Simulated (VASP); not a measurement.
Here is a VASP 6.6.1 calculation.

INCAR

```
PREC = Accurate ; ENCUT = 520
EDIFF = 1E-6 ; ISMEAR = 0
SIGMA = 0.1 ; LREAL = False
LASPH = True ; NELM = 100
ALGO = Normal ; ISIF = 2
LWAVE = False ; LCHARG = False
GGA = PS ; IVDW = 12
NBANDS = 35
```

KPOINTS

```
regular mesh
0
Gamma
  12 10 6
```

POSCAR

```
VClO
1.0
    2.9995645646      0.0000000000      0.0000000000
    0.0000000000      3.8143879173      0.0000000000
    0.0000000000      0.0000000000      7.1692090359
V Cl O
2 2 2
Direct
    0.0000000000      0.5000000000      0.0927208714
    0.5000000000      0.0000000000      0.9072791286
    0.5000000000      0.5000000000      0.3375020939
    0.0000000000      0.0000000000      0.6624979061
    0.5000000000      0.5000000000      0.8996617690
    0.0000000000      0.0000000000      0.1003382310
```

Potentials or basis: VASP PAW PBE potentials, release 64 (V_sv, Cl, O).

Command:

```sh
$ cat potpaw_PBE.64/V_sv/POTCAR potpaw_PBE.64/Cl/POTCAR potpaw_PBE.64/O/POTCAR > POTCAR
$ mpirun -np 1 vasp_std > vasp.out
```

(1) Predict the largest force.

(2) Predict the pressure.

## Answers

(1) 0.060 eV/Å.

(2) 0.3 GPa.

Caveat: the PAW data sets were made with another functional, which shifts forces and pressure a little; the run has no spin polarisation.

Run time: the PBEsol+D3(BJ) single point behind this (6 atoms in its input) took 9.2 min of wall time on one MPI rank of AMD EPYC 7R43 (Zen 3). The host was shared, so the time is rough.
